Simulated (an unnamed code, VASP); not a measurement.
**One calculation of GaBi, two programs**

INCAR

```
PREC = Accurate
ENCUT = 400
EDIFF = 1E-6
ISMEAR = 0
SIGMA = 0.01
LREAL = False
LASPH = True
NELM = 120
ALGO = Normal
ISIF = 2
LWAVE = False
LCHARG = False
LDIPOL = True
IDIPOL = 3
DIPOL = 0.5 0.5 0.333
GGA = PE
NBANDS = 21
GGA_COMPAT = False
NELMDL = -8
```

File KPOINTS:

```
Automatic mesh
0
Gamma
  6 6 1
```

POSCAR

```
GaBi
1.0
    4.4597048186      0.0000000000      0.0000000000
   -2.2298524093      3.8622176663      0.0000000000
    0.0000000000      0.0000000000     24.6000000000
Ga Bi
1 1
Direct
    0.3333333333      0.6666666667      0.3177486871
    0.6666666667      0.3333333333      0.3489179795
```

Input for the unnamed code:

```yaml
crystal:
  lattice:
    - [4.4597048186, 0.0, 0.0]
    - [-2.2298524093, 3.8622176663, 0.0]
    - [0.0, 0.0, 24.6]
  atoms:
    - { symbol: Ga, position: [0.3333333333, 0.6666666667, 0.3177486871] }
    - { symbol: Bi, position: [0.6666666667, 0.3333333333, 0.3489179795] }
  periodic: [true, true, false]
kpoints:
  mp_grid: { grid: [6, 6, 1] }
  band_path:
    path: [[0.0, 0.0, 0.0], [0.5, 0.0, 0.0], [0.3333333333, 0.3333333333, 0.0]]
    npoints: 1
hamiltonian:
  xc: pbe
scf:
  occupations: { method: fixed }
  n_extra_bands: 4
output:
  forces: true
  stress: true
  eigenvalues: true
```

Alike in both runs: task single point; functional PBE; k mesh 6 × 6 × 1; no spin polarisation.

|  | VASP | unnamed code |
| --- | --- | --- |
| version | VASP 6.6.1 | unnamed code |
| potentials or method | VASP PAW PBE potentials, release 64 (Ga_d, Bi_d) | plane waves, PAW |
| plane-wave cutoff (eV) | 400 | 420 |
| occupations | gaussian, width 0.01 eV | fixed |
| valence electrons in the cell | 28 | 28 |

```csv
,VASP,unnamed code,unnamed code less VASP
rms of the force components (eV/Å),0.104,0.099,-0.0056
```

Atom by atom the forces differ by 0.006 eV/Å (rms over components).

Spin-orbit coupling is off throughout.

Run times:

|  | unnamed code | VASP |
| --- | --- | --- |
| wall time | 4.6 s | not given |
| run on | 2 threads | 1 core |
| processor | Arm Neoverse V1 | Intel Xeon 8481C |
| launch command | `dft run input.yaml --threads 2 --pin off --max-ram 2764MiB --backend cpu --events-out ev --progress --plain --runs-dir out` | `mpirun -np 1 vasp_std > vasp.out` |

Each time is that of a single run on a host shared with other jobs, which can slow it. A time includes anything else that the run computed. The unnamed code was a development build. These times show the scale of the cost.
